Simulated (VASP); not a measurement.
A run of VASP 6.6.1 is set up as follows.

INCAR

```
ALGO     = Normal         # electronic algorithm
DIPOL    = 0.5 0.5 0.325
EDIFF    = 1E-7           # SCF threshold, eV
ENCUT    = 520            # plane-wave cutoff, eV
GGA      = PE             # functional
IDIPOL   = 3            
ISIF     = 2              # what is computed and relaxed
ISMEAR   = 0              # smearing method
LASPH    = True           # aspherical terms in the spheres
LCHARG   = False          # write CHGCAR
LDIPOL   = True         
LREAL    = False          # projectors in reciprocal space
LWAVE    = False          # write WAVECAR
NBANDS   = 57             # bands
NELM     = 100            # most SCF steps
PREC     = Accurate       # precision mode
SIGMA    = 0.1            # smearing width, eV
```

KPOINTS

```
k-points
0
Gamma
  6 6 1
```

The input POSCAR:

```
Mo6CO
1.0
    4.4695355114      0.0000000000      0.0000000000
   -2.2347677557      3.8707312960      0.0000000000
    0.0000000000      0.0000000000     22.2594351375
Mo C O
6 1 1
Direct
    0.6666666667      0.3333333333      0.1796990793
    0.3333333333      0.6666666667      0.2206857490
    0.0000000000      0.0000000000      0.2616724188
    0.6666666667      0.3333333333      0.2990140341
    0.3333333333      0.6666666667      0.3355214634
    0.0000000000      0.0000000000      0.3710532224
    0.1666666667      0.3333333333      0.4537147989
    0.2964340661      0.5928681322      0.4797711654
```

Potentials or basis: VASP PAW PBE potentials, release 64 (Mo_sv, C, O).

Run with:

```bash
$ cat potpaw_PBE.64/Mo_sv/POTCAR potpaw_PBE.64/C/POTCAR potpaw_PBE.64/O/POTCAR > POTCAR
$ mpirun -np 1 vasp_std > vasp.out
```

Predict the largest force.

2.393 eV/Å.

Predict the band gap on the k mesh.

0.04 eV (least direct gap 0.05 eV).

Forces in eV/Å, atoms in the order of the input:
```
Mo   0.000 -0.025  1.527
Mo   0.000 -0.008 -0.080
Mo   0.000  0.163 -2.387
Mo   0.000  0.144 -0.661
Mo   0.000 -0.050  0.397
Mo   0.000 -0.265  1.971
C    0.000 -0.201 -1.948
O    0.000  0.242  1.180
```

Timing: the PBE single point behind this (8 atoms in its input) took 19 min of wall time on one MPI rank of Intel Xeon 8481C. The host was shared with other jobs, which can slow a run.
